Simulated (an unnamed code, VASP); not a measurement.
## BiAu in VASP and in the unnamed code

INCAR

```
  PREC = Accurate
  ENCUT = 500
  EDIFF = 1E-6
  ISMEAR = 0
  SIGMA = 0.1
  LREAL = False
  LASPH = True
  NELM = 120
  ALGO = Normal
  ISIF = 2
  LWAVE = False
  LCHARG = True
  GGA = PE
  LELF = True
  LVHAR = True
  NBANDS = 20
  GGA_COMPAT = False
```

The input KPOINTS:

```
regular mesh
0
Gamma
  12 12 8
```

The input POSCAR:

```
BiAu
1.0
    2.1936583183     -2.1595767015      0.0109617414
    2.1800564349      2.1458375628      0.0112698747
   -0.1344525889      0.0009111873      5.5634467461
Bi Au
1 1
Direct
   -0.0074119962     -0.0217421588      0.4766145891
    0.0074119962      0.0217421588      0.0233854109
```

Input for the unnamed code:

```yaml
crystal:
  lattice:
    - [2.1936583183, -2.1595767015, 0.0109617414]
    - [2.1800564349, 2.1458375628, 0.0112698747]
    - [-0.1344525889, 0.0009111873, 5.5634467461]
  atoms:
    - { symbol: Bi, position: [-0.0074119962, -0.0217421588, 0.4766145891] }
    - { symbol: Au, position: [0.0074119962, 0.0217421588, 0.0233854109] }
basis:
  ecutwfc: 420
kpoints:
  mp_grid: { grid: [12, 12, 8] }
hamiltonian:
  xc: pbe
scf:
  occupations: { method: gaussian, width: 0.1 }
output:
  forces: true
  stress: true
  eigenvalues: true
  populations: true
```

Change from the starting cell: all atoms moved at random, cell strained at random.

Alike in both runs: task single point; functional PBE; k mesh 12 × 12 × 8; occupations gaussian, width 0.1 eV; no spin polarisation.

|  | VASP | unnamed code |
| --- | --- | --- |
| version | VASP 6.6.1 | unnamed code |
| potentials or method | VASP PAW PBE potentials, release 64 (Bi_d, Au), cutoff 500 eV | scalar-relativistic, plane waves, PAW |
| valence electrons in the cell | 26 | 34 |

```tsv
	VASP	unnamed code	unnamed code less VASP
gap on the k mesh at the Fermi level (eV)	none	none	-
pressure (GPa)	8.7	8.7	+0.01
traceless stress, the component that is largest in VASP (GPa)	6.97	6.90	-0.067
rms of the force components (eV/Å)	1.443	1.436	-0.0078
```

Atom by atom the forces differ by 0.008 eV/Å (rms over components). A gap of «none» marks a metal or a gap that the smearing closes. VASP's potentials hold 26 valence electrons a cell and the unnamed code's 34, so a difference there can come from the potentials and not from the codes.

Spin-orbit coupling is off throughout.

Cost of the runs:

|  | VASP | unnamed code |
| --- | --- | --- |
| wall time | not given | 47 s |
| run on | 1 core | 1 thread |
| processor | Intel Xeon 8259CL | not recorded |
| launch command | `mpirun -np 1 vasp_std > vasp.out` | `dft run input.yaml --threads 1 --pin off --max-ram 1331MiB --backend cpu --events-out ev --progress --plain --runs-dir out` |

Each time is that of a single run on a host shared with other jobs, which can slow it. A time includes anything else that the run computed. The unnamed code was a development build. These times show the scale of the cost.
